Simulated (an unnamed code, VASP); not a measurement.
**Ru: VASP beside the unnamed code**

INCAR

```
PREC = Accurate
ENCUT = 520
EDIFF = 1E-6
ISMEAR = 0
SIGMA = 0.15
LREAL = False
LASPH = True
NELM = 80
ALGO = Fast
ISIF = 2
LWAVE = False
LCHARG = False
NBANDS = 21
```

Contents of KPOINTS:

```
regular mesh
0
Gamma
  21 21 10
```

File POSCAR:

```
Ru
1.0
    2.5670964504      0.0000000000      0.0000000000
   -1.2835482252      2.2231707400      0.0000000000
    0.0000000000      0.0000000000      4.2267610266
Ru
2
Direct
    0.3182197843      0.6364395686      0.2500000000
    0.6817802157      0.3635604314      0.7500000000
```

Input for the unnamed code:

```yaml
crystal:
  lattice:
    - [2.5670964504, 0.0, 0.0]
    - [-1.2835482252, 2.22317074, 0.0]
    - [0.0, 0.0, 4.2267610266]
  atoms:
    - { symbol: Ru, position: [0.3182197843, 0.6364395686, 0.25] }
    - { symbol: Ru, position: [0.6817802157, 0.3635604314, 0.75] }
basis:
  ecutwfc: 420
kpoints:
  mp_grid: { grid: [21, 21, 10] }
hamiltonian:
  xc: lda
  pseudopotentials: { kind: paw, paw: { folder: soft_1 } }
scf:
  occupations: { method: gaussian, width: 0.15 }
output:
  forces: true
  stress: true
  eigenvalues: true
```

Change from the starting cell: mode 5 frozen in at -0.070 Å, equal normal strain along x and y -0.0400.

Alike in both runs: task single point; functional LDA; k mesh 21 × 21 × 10; occupations gaussian, width 0.15 eV; no spin polarisation.

|  | VASP | unnamed code |
| --- | --- | --- |
| version | VASP 6.6.1 | unnamed code |
| potentials or method | VASP PAW LDA potentials, release 64 (Ru_pv) | scalar-relativistic, plane waves, PAW |
| plane-wave cutoff (eV) | 520 | 420 |
| valence electrons in the cell | 28 | 32 |

The unnamed code gave:

| Quantity | Value |
| --- | --- |
| gap on the k mesh at the Fermi level (eV) | none |
| pressure (GPa) | 37.6 |
| traceless stress, the component that is largest in VASP (GPa) | -15.50 |
| rms of the force components (eV/Å) | 0.696 |

Q: Which values does VASP return?

A: gap on the k mesh at the Fermi level (eV): none; pressure (GPa): 39.1; traceless stress, the component that is largest in VASP (GPa): -15.49; rms of the force components (eV/Å): 0.697.

The unnamed code warns that its potentials were made for another functional, while VASP's fit it. LDA's correlation is that of Perdew and Zunger in VASP and of Perdew and Wang (1992) in the unnamed code. Atom by atom the forces differ by 0.001 eV/Å (rms over components). A gap of «none» marks a metal or a gap that the smearing closes. Both programs put the cell under a high pressure, so it lies far from rest at this level. VASP's potentials hold 28 valence electrons a cell and the unnamed code's 32, so a difference there can come from the potentials and not from the codes.

How long it took:

|  | VASP | unnamed code |
| --- | --- | --- |
| wall time | not given | 28 s |
| run on | 1 core | 1 thread |
| processor | Intel Xeon Platinum 8259CL (Skylake/Cascade Lake) | Arm Neoverse N1 |
| launch command | `mpirun -np 1 vasp_std > vasp.out` | `dft run input.yaml --threads 1 --pin off --max-ram 2048MiB --backend cpu --events-out ev --progress --plain --runs-dir out` |

Each run was timed once on a shared host, so it is rough. A run may also have computed things that aren't shown. The unnamed code was a development build.
